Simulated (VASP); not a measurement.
Runs of VASP 6.6.1 on BN. The structure is that of space group P6_3/mmc (No. 194), or close to it. The cells are those of the table. 

| task | cell | k mesh | cutoff (eV) | smearing | gap on the mesh (eV) | pressure (GPa) | relaxed volume (Å³/atom) |
| --- | --- | --- | --- | --- | --- | --- | --- |
| single point | a = 2.540, b = 2.540, c = 6.598 Å, angles 90.0, 90.0, 120.0°, 4 atoms | 9 × 9 × 4 | 660 | gaussian 0.1 eV | (a) | (b) | - |
| single point | a = 2.500, b = 2.500, c = 6.525 Å, angles 90.0, 90.0, 120.0°, 4 atoms | 12 × 12 × 4 | 520 | gaussian 0.02 eV | 4.81 | 0.7 | - |
| relaxation of cell and atoms | relaxed from a = 2.499, b = 2.499, c = 6.520 Å, angles 90.0, 90.0, 120.0°, 4 atoms | 12 × 12 × 4 | 600 | gaussian 0.02 eV | 4.79 | 0.0 | 8.80 |
| single point | a = 2.499, b = 2.499, c = 6.520 Å, angles 90.0, 90.0, 120.0°, 4 atoms | 9 × 9 × 4 | 520 | gaussian 0.1 eV | 4.98 | 1.0 | - |
| relaxation of cell and atoms | relaxed from a = 2.540, b = 2.540, c = 6.598 Å, angles 90.0, 90.0, 120.0°, 4 atoms | 9 × 9 × 4 | 600 | gaussian 0.1 eV | 4.98 | -0.5 | 8.95 |

Alike in all rows: level r2SCAN+rVV10; potentials or basis VASP PAW PBE potentials, release 64 (B, N); no spin polarisation.

Fill in the values left out.

(a) 4.89; (b) -10.6.

Caveats: the PAW data sets were made with another functional, which shifts forces and pressure a little; the stress differs along the axes, from -16 to -1 GPa (at least some runs).

A k mesh can miss the band edges.

Run times: 5 timed runs behind this (inputs of 4 atoms) took 1.9 to 15 min of wall time each (median 2.8 min), on one MPI rank of Intel Xeon (Emerald Rapids) or Intel Xeon Platinum 8488C (Sapphire Rapids). Launch command: `mpirun -np 1 vasp_std > vasp.out`. The hosts were shared with other jobs, which can slow a run.
